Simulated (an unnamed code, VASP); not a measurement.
**Mg: VASP beside the unnamed code**

```
Mg
1.0
     3.13769    0.00000    0.00000
    -1.56884    2.71732    0.00000
     0.00000    0.00000   11.40198
Mg
4
Direct
  0.66667 0.33333 0.00000
  0.00000 0.00000 0.76911
  0.00000 0.00000 0.50000
  0.00000 0.00000 0.23089
```

Alike in both runs: functional PBE; k mesh 12 × 12 × 4; occupations gaussian, width 0.1 eV; no spin polarisation.

The unnamed code relaxed the structure, and its values are those at the end. VASP's run is a single point on that final structure, the one shown.

|  | VASP | unnamed code |
| --- | --- | --- |
| version | VASP 6.6.1 | unnamed code |
| potentials or method | VASP PAW PBE potentials, release 64 (Mg), cutoff 520 eV | scalar-relativistic, plane waves, PAW |
| valence electrons in the cell | 8 | 40 |

|  | VASP | unnamed code | unnamed code less VASP |
| --- | --- | --- | --- |
| gap on the k mesh at the Fermi level (eV) | none | none | - |
| pressure (GPa) | 0.0 | 0.1 | +0.10 |
| rms of the force components (eV/Å) | 0.007 | 0.006 | -0.0011 |

A gap of «none» marks a metal or a gap that the smearing closes. VASP's potentials hold 8 valence electrons a cell and the unnamed code's 40, so a difference there can come from the potentials and not from the codes.

Run times:

|  | VASP | unnamed code |
| --- | --- | --- |
| wall time | not given | 44 s |
| run on | 1 core | 2 threads |
| processor | Intel Xeon 8259CL | Intel Xeon at 2.5 GHz (Skylake/Cascade Lake) |
| launch command | `mpirun -np 1 vasp_std > vasp.out` | `dft run input.yaml --threads 2 --pin off --max-ram 5120MiB --backend cpu --events-out ev --progress --plain --runs-dir out` |

Each time is that of a single run on a host shared with other jobs, which can slow it. The unnamed code's time covers its whole relaxation, of 4 steps. The unnamed code was a development build.
